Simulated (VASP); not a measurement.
ZnS, 8 atoms in the cell. The typed cell holds 8 atoms: a = 3.811 Å, b = 7.622 Å, c = 6.234 Å, α = 90.00°, β = 90.00°, γ = 120.00°. 

| Item | Value |
| --- | --- |
| Program | VASP 6.6.1 |
| Task | single point |
| Functional | LDA |
| Potentials or basis | VASP PAW LDA potentials, release 64 (Zn, S) |
| Cutoff | 400 eV |
| k mesh | 2 × 2 × 1 |
| Occupations | gaussian, width 0.01 eV |
| Spin | no spin polarisation |
| Dipole correction | no |
| Further INCAR settings | ALGO = Normal; EDIFF = 1e-06; NBANDS = 46 |

Potentials or basis: VASP PAW LDA potentials, release 64 (Zn, S).

Command:

```console
$ cat potpaw_LDA.64/Zn/POTCAR potpaw_LDA.64/S/POTCAR > POTCAR
$ mpirun -np 1 vasp_std > vasp.out
```

Hardware: 1 thread of Intel Xeon 8259CL, on a shared host.

Q: Estimate the wall time of this run.

A: It took 35 s on 1 thread of Intel Xeon 8259CL, with other jobs on the host, peak memory 0.18 GiB. Counts: scf iterations 14, k points 4.
